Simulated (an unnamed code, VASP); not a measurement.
ZnS in VASP and in the unnamed code

```
Zn S
1.0
     1.90363    1.09906    9.35413
    -1.90363    1.09906    9.35413
     0.00000   -2.19812    9.35413
Zn S
3 3
Direct
  0.99998 0.99998 0.99998
  0.22228 0.22228 0.22228
  0.44458 0.44458 0.44458
  0.08415 0.08415 0.08415
  0.52872 0.52872 0.52872
  0.30628 0.30628 0.30628
```

Change from the starting cell: all S atoms moved +0.025 Å, as atom 4 along Cartesian [0 0 1].

Alike in both runs: task single point; functional r2SCAN; k mesh 6 × 6 × 6; occupations gaussian, width 0.05 eV; no spin polarisation.

|  | VASP | unnamed code |
| --- | --- | --- |
| version | VASP 6.6.1 | unnamed code |
| potentials or method | VASP PAW PBE potentials, release 64 (Zn, S) | scalar-relativistic, plane waves, PAW |
| plane-wave cutoff (eV) | 520 | 500 |
| valence electrons in the cell | 54 | 54 |

The unnamed code gave:

| Quantity | Value |
| --- | --- |
| gap on the k mesh at the Fermi level (eV) | 2.77 |
| least direct gap on the mesh (eV) | 2.77 |
| pressure (GPa) | 0.1 |
| traceless stress, the component that is largest in VASP (GPa) | -0.63 |
| rms of the force components (eV/Å) | 0.079 |

Question: What did VASP give for the same quantities?

Answer: gap on the k mesh at the Fermi level (eV): 2.78; least direct gap on the mesh (eV): 2.78; pressure (GPa): 0.1; traceless stress, the component that is largest in VASP (GPa): -0.65; rms of the force components (eV/Å): 0.078.

VASP's potentials were made for PBE, not for r2SCAN. Atom by atom the forces differ by 0.001 eV/Å (rms over components). With one functional, cell and mesh, what is left measures potentials, basis and numerics.

Time and hardware:

|  | VASP | unnamed code |
| --- | --- | --- |
| wall time | not given | 32 s |
| run on | 1 core | 1 thread |
| processor | Intel Xeon 6975P-C (Granite Rapids) | Arm Neoverse V1 |
| launch command | `mpirun -np 1 vasp_std > vasp.out` | `dft run input.yaml --threads 1 --pin off --max-ram 2560MiB --backend cpu --events-out ev --progress --plain --runs-dir out` |

Each run was timed once on a host shared with other jobs, which can slow it. A run may also have computed things that aren't shown. The unnamed code was a development build.
